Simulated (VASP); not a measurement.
Wanted: the native input for a VASP 6.6.1 run.

* Task: single point
* Functional: PBE
* Potentials or basis: VASP PAW PBE potentials, release 64 (Mo_sv, Si)
* Cutoff: 520 eV
* k mesh: 14 × 14 × 14
* Occupations: fermi-dirac, width 0.1 eV
* Spin: no spin polarisation
* Dipole correction: no
* Further INCAR settings: ALGO = Normal; EDIFF = 1e-07; NBANDS = 18

The structure of Si2Mo (MoSi2 type) lies in POSCAR:

```
Si2Mo
1.0
   -1.3505726360      1.3505726360      3.4613330050
    1.3505726360     -1.3505726360      3.4613330050
    1.3505726360      1.3505726360     -3.4613330050
Mo Si
1 2
Direct
    0.0000000000      0.0000000000      0.0000000000
    0.3299169406      0.3299169406      0.0000000000
   -0.3299169406     -0.3299169406      0.0000000000
```

One way to write it, as run:

INCAR

```
SYSTEM = Si2Mo
ALGO = Normal
EDIFF = 1E-7
ENCUT = 520
GGA = PE
ISIF = 2
ISMEAR = -1
LASPH = .True.
LCHARG = .True.
LELF = .True.
LREAL = .False.
LVHAR = .True.
LWAVE = .False.
NBANDS = 18
NELM = 60
PREC = Accurate
SIGMA = 0.1
```

KPOINTS

```
k-points
0
Gamma
  14 14 14
  0 0 0
```

Potentials or basis: VASP PAW PBE potentials, release 64 (Mo_sv, Si).

Command:

```sh
$ cat potpaw_PBE.64/Mo_sv/POTCAR potpaw_PBE.64/Si/POTCAR > POTCAR
$ mpirun -np 1 vasp_std > vasp.out
```

Results of the run:

| Item | Value |
| --- | --- |
| Pressure | 268.2 GPa |
| Largest force | 0.039 eV/Å |
| Band gap on the k mesh | zero (bands 11 and 12 overlap by 2.00 eV) |

Caveat: the cell stands under pressure.

Run time: 84 s on 1 thread of Intel(R) Xeon(R) 6975P-C (Granite Rapids) (shared host), peak memory 0.25 GiB.
